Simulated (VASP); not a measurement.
Input of a VASP 6.6.1 run:

The input INCAR:

```
PREC = Accurate
ENCUT = 600
EDIFF = 1E-8
ISMEAR = 0
SIGMA = 0.01
LREAL = False
LASPH = True
NELM = 120
ALGO = Normal
ISIF = 2
LWAVE = False
LCHARG = True
GGA = PE
IBRION = 8
NSW = 1
GGA_COMPAT = False
```

File KPOINTS:

```
Automatic mesh
0
Gamma
  8 8 8
```

The input POSCAR:

```
MgO
1.0
    0.0000000000      2.1275000000      2.1275000000
    2.1275000000      0.0000000000      2.1275000000
    2.1275000000      2.1275000000      0.0000000000
Mg O
1 1
Direct
    0.0000000000      0.0000000000      0.0000000000
    0.5000000000      0.5000000000      0.5000000000
```

Potentials or basis: VASP PAW PBE potentials, release 64 (Mg, O).

Launch:

```console
$ cat potpaw_PBE.64/Mg/POTCAR potpaw_PBE.64/O/POTCAR > POTCAR
$ mpirun -np 1 vasp_std > vasp.out
```

What does it give for the highest phonon frequency at Γ, LO-TO splitting left out?

367 cm⁻¹.

Phonon frequencies in cm⁻¹ (negative: imaginary):
```tsv
q point	frequencies
(0.000, 0.000, 0.000)	0 0 0 367 367 367
```

Caveat: the cell stands under pressure or tension, which shifts response properties.

Cost: the PBE phonon run behind this needed 39 s (wall time) on one MPI rank of Intel Xeon 8481C. The host was shared with other jobs, which can slow a run.
